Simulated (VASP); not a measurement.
CuO:

```xyz
2
Lattice="0.0000 2.3273 2.3273 2.3273 0.0000 2.3273 2.3273 2.3273 0.0000" Properties=species:S:1:pos:R:3 pbc="T T T"
Cu    0.0000    0.0000    0.0000
O     1.1636    1.1636    1.1636
```

Base run:

```yaml
Program: VASP 6.6.1
Functional: PBEsol
Potentials_or_basis: VASP PAW PBE potentials, release 64 (Cu, O)
Cutoff: 600 eV
k_mesh: 7 × 7 × 7
Occupations: gaussian, width 0.05 eV
Spin: collinear spin, ferromagnetic start
Starting_moments: "[0.38, 0.35] μB"
Hubbard_terms: Cu d U = 4.0 eV
```

Its results: pressure -15.3 GPa; site moments Cu +0.49; O +0.36 μB.

Question: The run is repeated on the same cell with these changes: moments at the start from [0.38, 0.35] to [0.57, 0.56]; fixed moment from none to 1.1 μB. What comes out?

Answer: Pressure -14.2 GPa; site moments Cu +0.58; O +0.45 μB.

Caveats: the cell stands under tension; the PAW data sets were made with another functional, which shifts forces and pressure a little; a cell with one magnetic atom can't hold antiferromagnetic order, which such compounds often take; the total moment is fixed, so each spin has its own Fermi level and the state may be an excited one (at least some runs).

Run times: of two timed runs behind this (PBEsol+U single point; inputs of 2 atoms), the shorter took 36 s of wall time and the longer 41 s, on one MPI rank of Intel Xeon Platinum 8259CL (Skylake/Cascade Lake). Launch command: `mpirun -np 1 vasp_std > vasp.out`. The hosts were shared with other jobs.
